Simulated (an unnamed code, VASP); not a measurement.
## Pb2Se in VASP and in the unnamed code

```
Pb Se
1.0
     0.00000    3.70169    3.70169
     3.70169    0.00000    3.70169
     3.70169    3.70169    0.00000
Pb Se
2 1
Direct
  0.75000 0.75000 0.75000
  0.50000 0.50000 0.50000
  0.00000 0.00000 0.00000
```

Alike in both runs: functional PBE; k mesh 10 × 10 × 10; occupations gaussian, width 0.1 eV; no spin polarisation.

The unnamed code relaxed the structure, and its values are those at the end. VASP's run is a single point on that final structure, the one shown.

```csv
,VASP,unnamed code
version,VASP 6.6.1,unnamed code
potentials or method,"VASP PAW PBE potentials, release 64 (Pb_d, Se), cutoff 520 eV","scalar-relativistic, plane waves, PAW"
valence electrons in the cell,34,44
```

```csv
,VASP,unnamed code,unnamed code less VASP
gap on the k mesh at the Fermi level (eV),none,none,-
pressure (GPa),0.0,0.0,+0.03
```

A gap of «none» marks a metal or a gap that the smearing closes. VASP's potentials hold 34 valence electrons a cell and the unnamed code's 44, so a difference there can come from the potentials and not from the codes.

Spin-orbit coupling is off throughout.
